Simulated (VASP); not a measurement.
Li, 1 atom in the cell. Symmetry: Im-3m, No. 229, cubic system. Conventional cell: a = 3.447 Å, b = 3.447 Å, c = 3.447 Å, α = 90.00°, β = 90.00°, γ = 90.00°. Within 3.9 Å of Li (site symmetry m-3m) lie 14 Li at 2.98 to 3.45 Å. 

| Quantity | Value |
| --- | --- |
| Program | VASP 6.6.1 |
| Task | single point |
| Functional | B3LYP |
| Potentials or basis | VASP PAW PBE potentials, release 64 (Li_sv) |
| Cutoff | 520 eV |
| k mesh | 6 × 6 × 6 |
| Occupations | fermi-dirac, width 0.05 eV |
| Spin | no spin polarisation |
| Dipole correction | no |
| Grid for exact exchange (PRECFOCK) | Normal |
| Further INCAR settings | ALGO = Normal; EDIFF = 1e-06; NBANDS = 8 |
| Share of exact exchange | 0.2 |

Potentials or basis: VASP PAW PBE potentials, release 64 (Li_sv).

Launch:

```console
$ cat potpaw_PBE.64/Li_sv/POTCAR > POTCAR
$ cp INCAR.step1 INCAR
$ mpirun -np 1 vasp_std > vasp.out
$ cp INCAR.step2 INCAR
$ mpirun -np 1 vasp_std > vasp.out
```

Hardware: 1 thread of Intel(R) Xeon(R) Platinum 8375C CPU @ 2.90GHz (Ice Lake), with other jobs on the host.

Task: How long does it take, and how much memory?

Result: Wall time 46 s on 1 thread of Intel(R) Xeon(R) Platinum 8375C CPU @ 2.90GHz (Ice Lake), on a shared host, peak memory 0.13 GiB. Counts: k points 16.
